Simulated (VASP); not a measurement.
Input of a VASP 6.6.1 run:

Contents of INCAR:

```
SYSTEM = Sn5As
PREC = Accurate
ENCUT = 500
EDIFF = 1E-6
ISMEAR = 0
SIGMA = 0.2
LREAL = .FALSE.
LASPH = .TRUE.
NELM = 120
ALGO = Normal
ISIF = 2
LWAVE = .FALSE.
LCHARG = .FALSE.
GGA = PE
NBANDS = 46
GGA_COMPAT = .FALSE.
```

File KPOINTS:

```
regular mesh
0
G
  5 5 1
  0 0 0
```

File POSCAR:

```
Sn5As
1.0
    3.3547266020      0.0000000000      0.0000000000
    0.0000000000      3.3547266020      0.0000000000
    0.0000000000      0.0000000000     13.8068050540
Sn As
5 1
Direct
    0.5000000000      0.5000000000      0.3327096929
    0.5000000000      0.5000000000      0.6672903071
    0.0000000000      0.0000000000      0.1475119069
    0.0000000000      0.0000000000      0.8524880931
    0.0000000000      0.0000000000      0.5000000000
    0.5000000000      0.5000000000      0.0000000000
```

Potentials or basis: VASP PAW PBE potentials, release 64 (Sn_d, As).

Launch:

```console
$ cat potpaw_PBE.64/Sn_d/POTCAR potpaw_PBE.64/As/POTCAR > POTCAR
$ mpirun -np 1 vasp_std > vasp.out
```

Question: Predict the pressure.

Answer: -0.1 GPa.

Question: Predict the largest force.

Answer: 0.072 eV/Å.

Question: Predict the band gap on the k mesh.

Answer: Zero (an odd number of electrons rules out a gap without spin polarisation).

Forces in eV/Å, atoms in the order of the input:
```
Sn   0.000  0.000  0.024
Sn   0.000  0.000 -0.024
Sn   0.000  0.000  0.072
Sn   0.000  0.000 -0.072
Sn   0.000  0.000  0.000
As   0.000  0.000  0.000
```

Caveat: the k points lie up to 0.46 Å⁻¹ apart, too coarse for converged energies and pressures of a metal; spin-orbit coupling is left out, which moves the levels of the heavy elements.

Cost: the PBE single point behind this (6 atoms in its input) took 39 s of wall time on one MPI rank of Intel Xeon (Emerald Rapids). The host was shared with other jobs.
